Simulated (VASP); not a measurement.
# Be3Si (I4/mmm) in VASP: a series of runs

The runs below take Be3Si through single point, with PBE.

Everything below comes from runs of VASP 6.6.1. Logs are shortened: lines on timing, memory, paths and dates and some standing lists are left out, and cuts for length are marked.

### 1 The cell of the first run

Symmetry: I4/mmm, No. 139, tetragonal system. The conventional cell has a = 3.456 Å, b = 3.456 Å, c = 6.936 Å, α = 90.00°, β = 90.00°, γ = 90.00°. Within 3.2 Å of Si (site symmetry 4/mmm) lie 12 Be at 2.44 to 2.45 Å. Within 3.2 Å of Be (site symmetry 4/mmm) lie 4 Si at 2.44 Å and 8 Be at 2.45 Å. Within 3.2 Å of Be (site symmetry -4m2) lie 8 Be at 2.44 to 2.45 Å and 4 Si at 2.45 Å.

### 2 Single point, PBE

Contents of INCAR:

```
SYSTEM = Be3Si
ALGO     = Normal         ! electronic algorithm
EDIFF    = 1E-6           ! SCF threshold, eV
ENCUT    = 520            ! plane-wave cutoff, eV
GGA      = PE             ! functional
ISIF     = 2              ! what is computed and relaxed
ISMEAR   = -1             ! smearing method
LASPH    = .TRUE.         ! aspherical terms in the spheres
LCHARG   = .FALSE.        ! write CHGCAR
LREAL    = .FALSE.        ! projectors in reciprocal space
LWAVE    = .FALSE.        ! write WAVECAR
NBANDS   = 13             ! bands
NELM     = 100            ! most SCF steps
PREC     = Accurate       ! precision mode
SIGMA    = 0.05           ! smearing width, eV
```

Contents of KPOINTS:

```
k-points
0
G
  11 11 11
  0 0 0
```

Contents of POSCAR:

```
Be3Si
1.0
   -1.7280102317      1.7280102317      3.4681793895
    1.7280102317     -1.7280102317      3.4681793895
    1.7280102317      1.7280102317     -3.4681793895
Si Be
1 3
Direct
    0.0000000000      0.0000000000      0.0000000000
    0.5000000000      0.5000000000      0.0000000000
    0.2500000000      0.7500000000      0.5000000000
    0.7500000000      0.2500000000      0.5000000000
```

Potentials or basis: VASP PAW PBE potentials, release 64 (Si, Be).

Run with:

```sh
$ cat potpaw_PBE.64/Si/POTCAR potpaw_PBE.64/Be/POTCAR > POTCAR
$ mpirun -np 1 vasp_std > vasp.out
```

OUTCAR:

```text
SYSTEM = Be3Si
   EDIFF = 1E-6
   ENCUT = 520
   GGA = PE
   ISIF = 2
   ISMEAR = -1
   LASPH = .TRUE.
   LREAL = .FALSE.
   NELM = 100
   PREC = Accurate

 ion  position               nearest neighbor table
   1  0.000  0.000  0.000-   2 2.44   2 2.44   2 2.44   2 2.44   4 2.45   3 2.45   4 2.45   3 2.45
                             4 2.45   4 2.45   3 2.45   3 2.45
   2  0.500  0.500  0.000-   1 2.44   1 2.44   1 2.44   1 2.44
   3  0.250  0.750  0.500-   1 2.45   1 2.45   1 2.45   1 2.45
   4  0.750  0.250  0.500-   1 2.45   1 2.45   1 2.45   1 2.45

  LATTYP: Found a body centered tetragonal cell.
 ALAT       =     3.4560204634
 C/A-ratio  =     2.0070363739

  Lattice vectors:

 A1 = (  -1.7280102317,   1.7280102317,   3.4681793895)
 A2 = (   1.7280102317,  -1.7280102317,   3.4681793895)
 A3 = (   1.7280102317,   1.7280102317,  -3.4681793895)

Analysis of symmetry for initial positions (statically):
=====================================================================
 Subroutine PRICEL returns:
 Original cell was already a primitive cell.

 Routine SETGRP: Setting up the symmetry group for a
 body centered tetragonal supercell.

 Subroutine GETGRP returns: Found 16 space group operations
 (whereof 16 operations were pure point group operations)
 out of a pool of 16 trial point group operations.

The static configuration has the point symmetry D_4h.

Analysis of symmetry for dynamics (positions and initial velocities):
=====================================================================
 Subroutine PRICEL returns:
 Original cell was already a primitive cell.

 Routine SETGRP: Setting up the symmetry group for a
 body centered tetragonal supercell.

 Subroutine GETGRP returns: Found 16 space group operations
 (whereof 16 operations were pure point group operations)
 out of a pool of 16 trial point group operations.

The dynamic configuration has the point symmetry D_4h.

 Subroutine INISYM returns: Found 16 space group operations
 (whereof 16 operations are pure point group operations),
 and found     1 'primitive' translations

----------------------------------------------------------------------------------------

                                     Primitive cell

  volume of cell :      41.4242

  direct lattice vectors                    reciprocal lattice vectors
    -1.728010232  1.728010232  3.468179389     0.000000000  0.289350139  0.144167860
     1.728010232 -1.728010232  3.468179389     0.289350139  0.000000000  0.144167860
     1.728010232  1.728010232 -3.468179389     0.289350139  0.289350139  0.000000000

  length of vectors
     4.242676867  4.242676867  4.242676867     0.323276777  0.323276777  0.409202890

  position of ions in fractional coordinates (direct lattice)
     0.000000000  0.000000000  0.000000000
     0.500000000  0.500000000  0.000000000
     0.250000000  0.750000000  0.500000000
     0.750000000  0.250000000  0.500000000

  ion indices of the primitive-cell ions
   primitive index   ion index
                 1           1
                 2           2
                 3           3
                 4           4

----------------------------------------------------------------------------------------

 KPOINTS: k-points

Automatic generation of k-mesh.
 Grid dimensions read from file:
 generate k-points for:   11   11   11

 Generating k-lattice:

  Cartesian coordinates                     Fractional coordinates (reciprocal lattice)
     0.000000000  0.026304558  0.013106169     0.090909091  0.000000000  0.000000000
     0.026304558  0.000000000  0.013106169     0.000000000  0.090909091  0.000000000
     0.026304558  0.026304558  0.000000000     0.000000000  0.000000000  0.090909091

  Length of vectors
     0.029388798  0.029388798  0.037200263

  Shift w.r.t. Gamma in fractional coordinates (k-lattice)
     0.000000000  0.000000000  0.000000000

 Subroutine IBZKPT returns following result:
 ===========================================

 Found    126 irreducible k-points:

 Following reciprocal coordinates:
            Coordinates               Weight
  0.000000  0.000000  0.000000      1.000000
  0.090909  0.000000 -0.000000      8.000000
  0.181818 -0.000000  0.000000      8.000000
  0.272727  0.000000  0.000000      8.000000
  0.363636 -0.000000  0.000000      8.000000
  0.454545  0.000000  0.000000      8.000000
[... 16 lines left out ...]
 -0.272727  0.181818  0.000000     16.000000
 -0.181818  0.181818  0.000000      4.000000
 [... further k-points ...]
   k-points           NKPTS =    126   k-points in BZ     NKDIM =    126   number of bands    NBANDS=     13
   number of dos      NEDOS =    301   number of ions     NIONS =      4
   total plane-waves  NPLWV =  32768
   dimension x,y,z NGX =    32 NGY =   32 NGZ =   32
   dimension x,y,z NGXF=    64 NGYF=   64 NGZF=   64
   ions per type =               1   3
   NGX,Y,Z   is equivalent  to a cutoff of  12.54, 12.54, 12.54 a.u.
   NGXF,Y,Z  is equivalent  to a cutoff of  25.08, 25.08, 25.08 a.u.
 SYSTEM =  Be3Si
   PREC   = accura    normal or accurate (medium, high low for compatibility)
   ISTART =      0    job   : 0-new  1-cont  2-samecut
   ICHARG =      2    charge: 1-file 2-atom 10-const
   ISPIN  =      1    spin polarized calculation?
   LNONCOLLINEAR =      F non collinear calculations
   LSORBIT =      F    spin-orbit coupling
   LASPH  =      T    aspherical Exc in radial PAW
   ENCUT  =  520.0 eV  38.22 Ry    6.18 a.u.   7.89  7.89  7.89*2*pi/ulx,y,z
   NELM   =    100;   NELMIN=  2; NELMDL= -5     # of ELM steps
   EDIFF  = 0.1E-05   stopping-criterion for ELM
   LREAL  =      F    real-space projection
   EDIFFG = 0.1E-04   stopping-criterion for IOM
   NSW    =      0    number of steps for IOM
   IBRION =     -1    ionic relax: 0-MD 1-quasi-New 2-CG
   NFREE  =      0    steps in history (QN), initial steepest desc. (CG)
   ISIF   =      2    stress and relaxation
   ISYM   =      2    0-nonsym 1-usesym 2-fastsym
   POTIM  = 0.5000    time-step for ionic-motion
   TEBEG  =    0.0;   TEEND  =   0.0 temperature during run
   PSTRESS=    0.0 pullay stress
   NELECT =      10.0000    total number of electrons
   NUPDOWN=      -1.0000    fix difference up-down
   EMIN   =  10.00;   EMAX   =-10.00  energy-range for DOS
   EFERMI =   0.00;   METHOD = LEGACY
   ISMEAR =    -1;   SIGMA  =   0.05  broadening in eV -4-tet -1-fermi 0-gaus
   EFERMI_NEDOS =   21; number of points for ismear=-14 and -15
   IALGO  =     38    algorithm
   IMIX   =      4    mixing-type and parameters
     AMIX     =   0.40;   BMIX     =  1.00
     AMIX_MAG =   1.60;   BMIX_MAG =  1.00
  volume/ion in A,a.u.               =      10.36        69.89
  Fermi-wavevector in a.u.,A,eV,Ry     =   1.019350  1.926293 14.137473  1.039075
  Thomas-Fermi vector in A             =   2.152859
   LORBIT       =      0    0 simple, 1 ext, 2 COOP (PROOUT), +10 PAW based schemes
   GGA     = PE    functional components
   LHFCALC =     F    Hartree Fock is set to
   AEXX    =    0.0000 exact exchange contribution
   IVDW    =     0    specifies the selected vdW correction
   LEPSILON=     F    determine dielectric tensor
   LRPA    =     F    only Hartree local field effects (RPA)
 non-spin polarized calculation
  energy-cutoff  :      520.00
  volume of cell :       41.42
 maximum number of plane-waves:      1152
   NGX = 15   NGY = 15   NGZ = 15

 number of electron      10.0000000 magnetization

 Free energy of the ion-electron system (eV)
  ---------------------------------------------------
  ext. energy  EPLUGINS =         0.00000000
  ---------------------------------------------------
  free energy    TOTEN  =       -15.61792014 eV

  energy without entropy =      -15.60930144  energy(sigma->0) =      -15.61361079

 E-fermi :   7.5217     XC(G=0): -10.5299

 val. band max:        7.4550345269   @ k =   0.4545   0.1818   0.0000
 cond. band min:       7.5218144752   @ k =  -0.1818  -0.4545   0.1818
 fundamental gap:      0.0667799482
 Fermi energy:         7.5217212112

 k-point     1 :       0.0000    0.0000    0.0000
  band No.  band energies     occupation
      1      -4.8711      2.00000
      2       4.2696      2.00000
      3       6.9586      1.99997
      4       6.9586      1.99997
      5       7.7301      0.03051
      6       7.7301      0.03051
      7       8.2821      0.00000
      8       8.7483      0.00000
      9       9.7197      0.00000
     10      11.7161      0.00000
     11      14.2474      0.00000
     12      14.8782      0.00000
     13      14.8782      0.00000

 k-point     2 :       0.0909    0.0000   -0.0000
  band No.  band energies     occupation
      1      -4.7661      2.00000
      2       4.1485      2.00000
      3       5.7903      2.00000
      4       6.8088      2.00000
      5       7.0737      1.99974
      6       8.1188      0.00001
      7       8.5965      0.00000
      8       9.5798      0.00000
      9      10.4771      0.00000
     10      12.1540      0.00000
     11      13.8700      0.00000
     12      14.4895      0.00000
     13      14.8109      0.00000

 k-point     3 :       0.1818   -0.0000    0.0000
  band No.  band energies     occupation
      1      -4.4532      2.00000
      2       3.6654      2.00000
      3       4.2879      2.00000
      4       6.0899      2.00000
      5       6.6968      2.00000
      6       8.9438      0.00000
      7       9.3637      0.00000
      8      10.3040      0.00000
      9      11.6783      0.00000
     10      12.3074      0.00000
     11      13.3659      0.00000
     12      14.7105      0.00000
     13      15.3380      0.00000
[... 305 lines left out ...]
 k-point    23 :      -0.2727    0.1818    0.0000
  band No.  band energies     occupation
      1      -3.7535      2.00000
      2       3.0809      2.00000
      3       4.0373      2.00000
      4       5.5108      2.00000
      5       5.5688      2.00000
      6       7.3019      1.97566
      7       7.7558      0.01837
      8      10.5685      0.00000
      9      13.6145      0.00000
     10      14.9039      0.00000
     11      15.5644      0.00000
     12      15.8055      0.00000
     13      16.9075      0.00000

 k-point    24 :      -0.1818    0.1818    0.0000
  band No.  band energies     occupation
      1      -4.1924      2.00000
      2       4.2684      2.00000
      3       4.5764      2.00000
      4       5.4938      2.00000
      5       5.5641      2.00000
      6       7.1114      1.99945
      7       8.2883      0.00000
      8      10.6848      0.00000
      9      12.8269      0.00000
     10      13.7826      0.00000
     11      14.0956      0.00000
     12      15.6188      0.00000
     13      15.8138      0.00000

 [... further k-points ...]
[... 5 lines left out ...]
  --------------------------------------------------------------------------------------
  -------------------------------------------------------------------------------------
  Total       -1.3356205     -1.3356205     -1.3089661      0.0000000     -0.0000000      0.0000000
  in kB      -51.6582276    -51.6582276    -50.6273075      0.0000000     -0.0000000      0.0000000
  external PRESSURE =     -51.3145876 kB  Pullay stress =       0.0000000 kB

 VOLUME and BASIS-vectors are now :
 -----------------------------------------------------------------------------
  energy-cutoff  :      520.00
  volume of cell :       41.42
      direct lattice vectors                 reciprocal lattice vectors
    -1.728010232  1.728010232  3.468179389     0.000000000  0.289350139  0.144167860
     1.728010232 -1.728010232  3.468179389     0.289350139  0.000000000  0.144167860
     1.728010232  1.728010232 -3.468179389     0.289350139  0.289350139  0.000000000

 POSITION                                       TOTAL-FORCE (eV/Angst)
 -----------------------------------------------------------------------------------
      0.00000      0.00000      0.00000         0.000000     -0.000000     -0.000000
      0.00000      0.00000      3.46818         0.000000     -0.000000     -0.000000
      1.72801      0.00000      1.73409        -0.000000      0.000000     -0.000000
      0.00000      1.72801      1.73409        -0.000000      0.000000      0.000000
 -----------------------------------------------------------------------------------
    total drift:                                0.000000     -0.000000     -0.000000

  FREE ENERGIE OF THE ION-ELECTRON SYSTEM (eV)
  ---------------------------------------------------
  free  energy   TOTEN  =       -15.6179201413 eV

  energy  without entropy=      -15.6093014357  energy(sigma->0) =      -15.61361079
```

It took 26 s on 1 thread of Intel Xeon 8481C, shared host; peak memory 0.21 GiB.

Results:

```yaml
Free_energy: -15.6179 eV
Pressure: -5.1 GPa
Band_gap_on_the_k_mesh: zero (bands 5 and 6 overlap by 5.01 eV)
```

Levels at points of the mesh, in eV from the Fermi level:
| k point | band 1 | band 2 | band 3 | band 4 | band 5 | band 6 | band 7 | band 8 | band 9 | band 10 |
| --- | --- | --- | --- | --- | --- | --- | --- | --- | --- | --- |
| (0.00, 0.00, 0.00) | -12.39 | -3.25 | -0.56 | -0.56 | 0.21 | 0.21 | 0.76 | 1.23 | 2.20 | 4.19 |

Caveat: the cell stands under tension.

[end of part 1 of 2]

The gap in the log of VASP goes by the Fermi energy; the results here count the filled bands.